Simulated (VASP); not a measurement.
Wanted: the native input for a VASP 6.6.1 run.

```
Task                   : electric field gradients
Functional             : LDA
Potentials or basis    : VASP PAW LDA potentials, release 64 (Ba_sv, Zr_sv, O, H)
Cutoff                 : 520 eV
k mesh                 : 1 × 1 × 1
Occupations            : fermi-dirac, width 0.01 eV
Spin                   : collinear spin
Fixed moment           : 1 μB
Dipole correction      : no
Further INCAR settings : LREAL = Auto; ALGO = Normal; EDIFF = 1e-08; NBANDS = 190
```

The structure of Ba8Zr8HO24 (a cell with a defect) lies in POSCAR:

```
Ba8Zr8HO24
1.0
    5.8971739705      5.8971739705      0.0000000000
   -5.8971739705      5.8971739705      0.0000000000
    0.0000000000      0.0000000000      8.3802488154
Ba Zr O H
8 8 24 1
Direct
    0.2449316520      0.2389330091      0.2647208336
    0.2639976662      0.7501606647      0.7512626962
    0.7760251709      0.2424624841      0.7593533788
    0.7761571641      0.7519404198      0.2561750035
    0.2443019178      0.2406983562      0.7550541731
    0.2551589285      0.7536350629      0.2638590658
    0.7768763522      0.2439006694      0.2524931380
    0.7677736172      0.7466677932      0.7653972803
    0.0162805230     -0.0024071367      0.0067191566
    0.0125926766      0.5007358816      0.5083113743
    0.5129087689      0.0001577407      0.5088396759
    0.5087390217      0.5026857802      0.0243608487
    0.0104393129     -0.0047194424      0.5083401653
    0.0194979063      0.5000024049      0.0054015355
    0.5102851353      0.0007770292      0.0067034930
    0.5129189960      0.4957297882      0.4903949446
   -0.0067414860      0.0011309533      0.7538623638
    0.0128733517      0.5068754498      0.2506503737
    0.4893015873      0.0263981995      0.2472935236
    0.5187765123      0.5107214955      0.7452007484
   -0.0180291840     -0.0050431964      0.2512100295
   -0.0377201617      0.4965612533      0.7511505269
    0.4699604722     -0.0054166850      0.7474701790
    0.4502080710      0.4841858716      0.2522043811
    0.4626553974      0.2574263713      0.5223279268
    0.4848750639      0.7563631047     -0.0026193600
    0.9800945160      0.2558265755      0.0077684503
    0.9634803617      0.7518218582      0.5093652538
   -0.0025249127      0.2520726827      0.5008439362
   -0.0080964581      0.7531259439      0.0003402735
    0.5045167678      0.2680673689     -0.0508962884
    0.4959425205      0.7529311596      0.4943417231
    0.2540978583      0.5078664882     -0.0438697604
    0.2460365322      0.9932855003      0.4765615751
    0.7446844259      0.4975219565      0.4548094939
    0.7467355715      1.0167246039     -0.0104776322
    0.2511176795      0.0384486380      0.0044446335
    0.2470651876      0.5347792870      0.5139145618
    0.7463185827      0.0277418919      0.4908439652
    0.7441284141      0.5234584836      0.0154281976
    0.5079681551      0.3967018154      0.7796736041
```

These files were run (other wordings do the same):

INCAR

```
SYSTEM = Ba8Zr8HO24
ALGO = Normal ; EDIFF = 1E-8
ENCUT = 520 ; ISIF = 2
ISMEAR = -1 ; ISPIN = 2
LASPH = .TRUE. ; LCHARG = .FALSE.
LEFG = .TRUE. ; LMAXMIX = 4
LORBIT = 11 ; LREAL = Auto
LWAVE = .FALSE. ; MAGMOM = 0.01 0 0 0 0 0.01 0 0.01 0.08 0.07 0.01 0.01 0.08 0.07 0.01 0.02 0 0 0 0 0 0 0 0 0 0 0 0 0 0 0 0 0 0 0 0 0 0 0 0 0
NBANDS = 190 ; NELM = 150
NUPDOWN = 1.0 ; PREC = Accurate
SIGMA = 0.01
```

KPOINTS

```
k-points
0
G
  1 1 1
  0 0 0
```

Potentials or basis: VASP PAW LDA potentials, release 64 (Ba_sv, Zr_sv, O, H).

The run is started by

```sh
$ cat potpaw_LDA.64/Ba_sv/POTCAR potpaw_LDA.64/Zr_sv/POTCAR potpaw_LDA.64/O/POTCAR potpaw_LDA.64/H/POTCAR > POTCAR
$ mpirun -np 1 vasp_std > vasp.out
```

Results of the run:

```yaml
Pressure: 0.2 GPa
Largest_force: 0.219 eV/Å
Net_moment: 1.00 μB per cell
Site_moments: Ba +0.01; Zr +0.14, +0.13, +0.03, +0.02, +0.15, +0.04 (each value once); O -0.01, -0.00, +0.00 (each value once); H +0.00 μB
Largest_electric_field_gradient_by_atom: Ba +49.7, +89.0, -67.3, +90.2, +56.4, -55.0, +108.2, -35.6; Zr +74.6, +39.7, -72.1, +82.4, +41.1, +71.6, +80.0, -52.8; O -23.0, -19.3, +20.6, +99.0, -19.6, -17.4, +17.8, -28.5, -18.9, +11.0, -16.9, -18.2, -16.0, -20.3, +34.6, +15.4, -25.1, -31.7, -24.3, -23.6, -28.7, -28.3, -21.4 (each value once); H +30.9 V/Å²
Valence_electrons_inside_the_program's_atomic_spheres: Ba 7.96, 7.95, 7.98, 7.97, 7.94 (each value once); Zr 9.82, 9.79, 9.77, 9.85, 9.76 (each value once); O 5.03, 5.01, 5.13, 5.02, 5.06, 5.00, 5.04 (each value once); H 0.71
```

Caveat: the k points lie up to 0.75 Å⁻¹ apart; without QUAD_EFG the Cq values of the log hold for a quadrupole moment of 1 mb, not for the nuclei; the total moment is fixed, so each spin has its own Fermi level and the state may be an excited one.

Run time: 13 min on 1 thread of Intel(R) Xeon(R) Platinum 8375C CPU @ 2.90GHz (Ice Lake), with other jobs on the host, peak memory 0.6 GiB.
